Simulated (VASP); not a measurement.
# Tc (Fm-3m) in VASP: notebook

The runs below take Tc through single point, relaxation of cell and atoms, with LDA.

Everything below comes from runs of VASP 6.6.1. Logs are shortened: lines on timing, memory, paths and dates and some standing lists are left out, and cuts for length are marked.

**1. The cell of the first run**

Symmetry: Fm-3m, No. 225, cubic system. Conventional cell: a = 3.812 Å, b = 3.812 Å, c = 3.812 Å, α = 90.00°, β = 90.00°, γ = 90.00°. Tc (site symmetry m-3m) has 12 Tc at 2.70 Å within 3.6 Å.

This isn't the form of Tc at room conditions, which is hcp.

**2. Single point, LDA**

Contents of INCAR:

```
SYSTEM = Tc
  PREC = Accurate
  ENCUT = 520
  EDIFF = 1E-7
  ISMEAR = -1
  SIGMA = 0.1
  LREAL = .FALSE.
  LASPH = .TRUE.
  NELM = 80
  ALGO = Normal
  ISIF = 2
  LWAVE = .FALSE.
  LCHARG = .FALSE.
  NBANDS = 34
```

Contents of KPOINTS:

```
Automatic mesh
0
G
  7 7 7
  0 0 0
```

Contents of POSCAR:

```
Tc
1.0
    3.8117247721      0.0000000000      0.0000000000
    0.0000000000      3.8117247721      0.0000000000
    0.0000000000      0.0000000000      3.8117247721
Tc
4
Direct
    0.0000000000      0.0000000000      0.0000000000
    0.0000000000      0.5000000000      0.5000000000
    0.5000000000      0.0000000000      0.5000000000
    0.5000000000      0.5000000000      0.0000000000
```

Potentials or basis: VASP PAW LDA potentials, release 64 (Tc_pv).

Command:

```sh
$ cat potpaw_LDA.64/Tc_pv/POTCAR > POTCAR
$ mpirun -np 1 vasp_std > vasp.out
```

OUTCAR:

```text
SYSTEM = Tc
   PREC = Accurate
   ENCUT = 520
   EDIFF = 1E-7
   ISMEAR = -1
   LREAL = .FALSE.
   LASPH = .TRUE.
   NELM = 80
   ISIF = 2

 ion  position               nearest neighbor table
   1  0.000  0.000  0.000-   2 2.70   3 2.70   4 2.70   2 2.70   3 2.70   2 2.70   4 2.70   2 2.70
                             3 2.70   4 2.70   3 2.70   4 2.70
   2  0.000  0.500  0.500-   1 2.70   3 2.70   4 2.70   1 2.70   4 2.70   1 2.70   3 2.70   1 2.70
                             3 2.70   4 2.70   4 2.70   3 2.70
   3  0.500  0.000  0.500-   1 2.70   2 2.70   4 2.70   1 2.70   4 2.70   2 2.70   4 2.70   4 2.70
                             1 2.70   2 2.70   1 2.70   2 2.70
   4  0.500  0.500  0.000-   1 2.70   2 2.70   3 2.70   2 2.70   3 2.70   1 2.70   3 2.70   3 2.70
                             1 2.70   2 2.70   2 2.70   1 2.70

  LATTYP: Found a simple cubic cell.
 ALAT       =     3.8117247721

  Lattice vectors:

 A1 = (   3.8117247721,   0.0000000000,   0.0000000000)
 A2 = (   0.0000000000,   3.8117247721,   0.0000000000)
 A3 = (   0.0000000000,   0.0000000000,   3.8117247721)

Analysis of symmetry for initial positions (statically):
=====================================================================
 Subroutine PRICEL returns following result:

  LATTYP: Found a face centered cubic cell.
 ALAT       =     3.8117247721

  Lattice vectors:

 A1 = (   1.9058623860,  -1.9058623860,   0.0000000000)
 A2 = (   1.9058623860,   0.0000000000,   1.9058623860)
 A3 = (   0.0000000000,  -1.9058623860,   1.9058623860)

   4 primitive cells build up your supercell.

 Routine SETGRP: Setting up the symmetry group for a
 simple cubic supercell.

 Subroutine GETGRP returns: Found 48 space group operations
 (whereof 48 operations were pure point group operations)
 out of a pool of 48 trial point group operations.

The static configuration has the point symmetry O_h .

Analysis of symmetry for dynamics (positions and initial velocities):
=====================================================================
 Subroutine PRICEL returns following result:

  LATTYP: Found a face centered cubic cell.
 ALAT       =     3.8117247721

  Lattice vectors:

 A1 = (   1.9058623860,  -1.9058623860,   0.0000000000)
 A2 = (   1.9058623860,   0.0000000000,   1.9058623860)
 A3 = (   0.0000000000,  -1.9058623860,   1.9058623860)

   4 primitive cells build up your supercell.

 Routine SETGRP: Setting up the symmetry group for a
 simple cubic supercell.

[... 95 lines left out ...]
   ENCUT  =  520.0 eV  38.22 Ry    6.18 a.u.   7.09  7.09  7.09*2*pi/ulx,y,z
   NELM   =     80;   NELMIN=  2; NELMDL= -5     # of ELM steps
   EDIFF  = 0.1E-06   stopping-criterion for ELM
   LREAL  =      F    real-space projection
   EDIFFG = 0.1E-05   stopping-criterion for IOM
   NSW    =      0    number of steps for IOM
   IBRION =     -1    ionic relax: 0-MD 1-quasi-New 2-CG
   NFREE  =      0    steps in history (QN), initial steepest desc. (CG)
   ISIF   =      2    stress and relaxation
   ISYM   =      2    0-nonsym 1-usesym 2-fastsym
   POTIM  = 0.5000    time-step for ionic-motion
   TEBEG  =    0.0;   TEEND  =   0.0 temperature during run
   PSTRESS=    0.0 pullay stress
   NELECT =      52.0000    total number of electrons
   NUPDOWN=      -1.0000    fix difference up-down
   EMIN   =  10.00;   EMAX   =-10.00  energy-range for DOS
   EFERMI =   0.00;   METHOD = LEGACY
   ISMEAR =    -1;   SIGMA  =   0.10  broadening in eV -4-tet -1-fermi 0-gaus
   EFERMI_NEDOS =   21; number of points for ismear=-14 and -15
   IALGO  =     38    algorithm
   IMIX   =      4    mixing-type and parameters
     AMIX     =   0.40;   BMIX     =  1.00
     AMIX_MAG =   1.60;   BMIX_MAG =  1.00
  volume/ion in A,a.u.               =      13.85        93.43
  Fermi-wavevector in a.u.,A,eV,Ry     =   1.603077  3.029376 34.965016  2.569856
  Thomas-Fermi vector in A             =   2.699797
   LORBIT       =      0    0 simple, 1 ext, 2 COOP (PROOUT), +10 PAW based schemes
   GGA     = CA    functional components
   LHFCALC =     F    Hartree Fock is set to
   AEXX    =    0.0000 exact exchange contribution
   IVDW    =     0    specifies the selected vdW correction
   LEPSILON=     F    determine dielectric tensor
   LRPA    =     F    only Hartree local field effects (RPA)
 non-spin polarized calculation
  energy-cutoff  :      520.00
  volume of cell :       55.38
 maximum number of plane-waves:      1503
   NGX = 15   NGY = 15   NGZ = 15

 number of electron      51.9999997 magnetization

 Free energy of the ion-electron system (eV)
  ---------------------------------------------------
  ext. energy  EPLUGINS =         0.00000000
  ---------------------------------------------------
  free energy    TOTEN  =       -46.72565982 eV

  energy without entropy =      -46.59790046  energy(sigma->0) =      -46.66178014

 E-fermi :  13.2159     XC(G=0): -14.2217

 val. band max:       13.1846540429   @ k =   0.4286   0.2857   0.1429
 cond. band min:      13.2562628257   @ k =   0.4286   0.1429   0.1429
 fundamental gap:      0.0716087829
 Fermi energy:        13.2158544390

 k-point     1 :       0.0000    0.0000    0.0000
  band No.  band energies     occupation
      1     -26.1729      2.00000
      2     -26.1729      2.00000
      3     -26.1729      2.00000
      4     -25.3397      2.00000
      5     -25.3397      2.00000
      6     -25.3397      2.00000
[... 729 lines left out ...]
     33      16.3427      0.00000
     34      17.1713      0.00000

------------------------ aborting loop because EDIFF is reached ----------------------------------------

  FORCE on cell =-STRESS in cart. coord.  units (eV):
  Direction    XX          YY          ZZ          XY          YZ          ZX
  --------------------------------------------------------------------------------------
  -------------------------------------------------------------------------------------
  Total        0.0473358      0.0473358      0.0473358      0.0000000      0.0000000     -0.0000000
  in kB        1.3694158      1.3694158      1.3694158      0.0000000      0.0000000     -0.0000000
  external PRESSURE =       1.3694158 kB  Pullay stress =       0.0000000 kB

 VOLUME and BASIS-vectors are now :
 -----------------------------------------------------------------------------
  energy-cutoff  :      520.00
  volume of cell :       55.38
      direct lattice vectors                 reciprocal lattice vectors
     3.811724772  0.000000000  0.000000000     0.262348427  0.000000000  0.000000000
     0.000000000  3.811724772  0.000000000     0.000000000  0.262348427  0.000000000
     0.000000000  0.000000000  3.811724772     0.000000000  0.000000000  0.262348427

 POSITION                                       TOTAL-FORCE (eV/Angst)
 -----------------------------------------------------------------------------------
      0.00000      0.00000      0.00000        -0.000000      0.000000     -0.000000
      0.00000      1.90586      1.90586         0.000000     -0.000000      0.000000
      1.90586      0.00000      1.90586         0.000000      0.000000      0.000000
      1.90586      1.90586      0.00000        -0.000000      0.000000     -0.000000
 -----------------------------------------------------------------------------------
    total drift:                                0.000000      0.000000      0.000000

  FREE ENERGIE OF THE ION-ELECTRON SYSTEM (eV)
  ---------------------------------------------------
  free  energy   TOTEN  =       -46.7256598233 eV

  energy  without entropy=      -46.5979004583  energy(sigma->0) =      -46.66178014
```

OSZICAR:

```text
N       E                     dE             d eps       ncg     rms          rms(c)
DAV:   1     0.725150744668E+03    0.72515E+03   -0.31423E+04  1424   0.161E+03
DAV:   2    -0.223295877854E+02   -0.74748E+03   -0.72907E+03  1470   0.499E+02
DAV:   3    -0.494719992904E+02   -0.27142E+02   -0.26035E+02  1576   0.107E+02
DAV:   4    -0.498534905606E+02   -0.38149E+00   -0.37898E+00  1508   0.132E+01
DAV:   5    -0.498574254218E+02   -0.39349E-02   -0.39343E-02  1494   0.129E+00    0.305E+01
DAV:   6    -0.471047099174E+02    0.27527E+01   -0.63134E+00  1468   0.177E+01    0.974E+00
DAV:   7    -0.467548954516E+02    0.34981E+00   -0.11440E+00  1532   0.674E+00    0.133E+00
DAV:   8    -0.467255561455E+02    0.29339E-01   -0.30855E-02  1394   0.138E+00    0.990E-02
DAV:   9    -0.467256252023E+02   -0.69057E-04   -0.58801E-04  1494   0.157E-01    0.366E-02
DAV:  10    -0.467256597666E+02   -0.34564E-04   -0.58004E-05  1400   0.497E-02    0.185E-02
DAV:  11    -0.467256598103E+02   -0.43715E-07   -0.50122E-06  1488   0.138E-02    0.958E-04
DAV:  12    -0.467256598233E+02   -0.12957E-07   -0.99635E-08   820   0.204E-03
   1 F= -.46725660E+02 E0= -.46661780E+02  d E =-.127759E+00
```

Wall time 18 s (1 thread of Intel Xeon 6975P-C (Granite Rapids), shared host); peak memory 0.14 GiB.

What came out:

* Free energy: -46.7257 eV
* Pressure: 0.1 GPa
* Band gap on the k mesh: zero (bands 26 and 27 overlap by 3.88 eV)

**3. Relaxation of cell and atoms, LDA**

Contents of INCAR:

```
SYSTEM = Tc
PREC = Accurate
ENCUT = 600
EDIFF = 1E-6
ISMEAR = -1
SIGMA = 0.1
LREAL = .False.
LASPH = .True.
NELM = 100
ALGO = Normal
ISIF = 3
LWAVE = .False.
LCHARG = .False.
IBRION = 2
NSW = 50
EDIFFG = -0.01
```

Contents of KPOINTS:

```
Automatic mesh
0
Gamma
  7 7 7
  0 0 0
```

POSCAR is that of step 2.

Potentials or basis: VASP PAW LDA potentials, release 64 (Tc_pv).

Command:

```sh
$ cat potpaw_LDA.64/Tc_pv/POTCAR > POTCAR
$ mpirun -np 1 vasp_std > vasp.out
```

It took 28 s on 1 thread of Intel Xeon 6975P-C (Granite Rapids), shared host; peak memory 0.16 GiB.

The run converged. Its results:

```
Free energy                           : -46.7268 eV
Relaxed volume                        : 13.86 Å³/atom
Relaxed cell                          : a = 3.813 Å, b = 3.813 Å, c = 3.813 Å, α = 90.00°, β = 90.00°, γ = 90.00°
Space group after relaxing (to 0.1 Å) : Fm-3m (No. 225)
Energy gained by relaxing             : 0.0 meV/atom
Ionic steps                           : 3
Pressure after relaxing               : 0.0 GPa
Band gap on the k mesh                : zero (bands 26 and 27 overlap by 3.88 eV)
```

Final structure:
```
Tc
1.0
     3.81277    0.00000    0.00000
     0.00000    3.81277    0.00000
     0.00000    0.00000    3.81277
Tc
4
Direct
  0.00000 0.00000 0.00000
  0.00000 0.50000 0.50000
  0.50000 0.00000 0.50000
  0.50000 0.50000 0.00000
```

Levels at points of the mesh, in eV from the Fermi level:
| k point | band 23 | band 24 | band 25 | band 26 | band 27 | band 28 |
| --- | --- | --- | --- | --- | --- | --- |
| (0.00, 0.00, 0.00) | 0.93 | 0.93 | 3.04 | 3.04 | 3.04 | 3.73 |

[end of part 1 of 2]

The gap in the log of VASP goes by the Fermi energy; the results here count the filled bands.